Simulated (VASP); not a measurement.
Here is a VASP 6.6.1 calculation.

The input INCAR:

```
  PREC = Accurate
  ENCUT = 520
  EDIFF = 1E-6
  ISMEAR = 0
  SIGMA = 0.15
  LREAL = F
  LASPH = T
  NELM = 80
  ALGO = Fast
  ISIF = 2
  LWAVE = F
  LCHARG = F
  GGA = PS
  NBANDS = 10
```

The input KPOINTS:

```
regular mesh
0
Gamma
  12 12 12
```

POSCAR

```
Rb
1.0
    0.0000000000      3.5306881299      3.7490812101
    3.5306881299      0.0000000000      3.7490812101
    3.5306881299      3.5306881299      0.0000000000
Rb
1
Direct
    0.0000000000      0.0000000000      0.0000000000
```

Potentials or basis: VASP PAW PBE potentials, release 64 (Rb_sv).

Run with:

```bash
$ cat potpaw_PBE.64/Rb_sv/POTCAR > POTCAR
$ mpirun -np 1 vasp_std > vasp.out
```

Question: What does it give for the band gap on the k mesh?

Answer: Zero (an odd number of electrons rules out a gap without spin polarisation).

Question: Predict the pressure.

Answer: -0.2 GPa.

Caveat: the cell differs from its parent crystal (strain -0.030 along x and y, +0.030 along z); the PAW data sets were made with another functional, which shifts forces and pressure a little.

The PBEsol single point behind this took 2.1 min of wall time on one MPI rank of Intel Xeon Platinum 8488C (Sapphire Rapids). The host was shared with other jobs, which can slow a run.
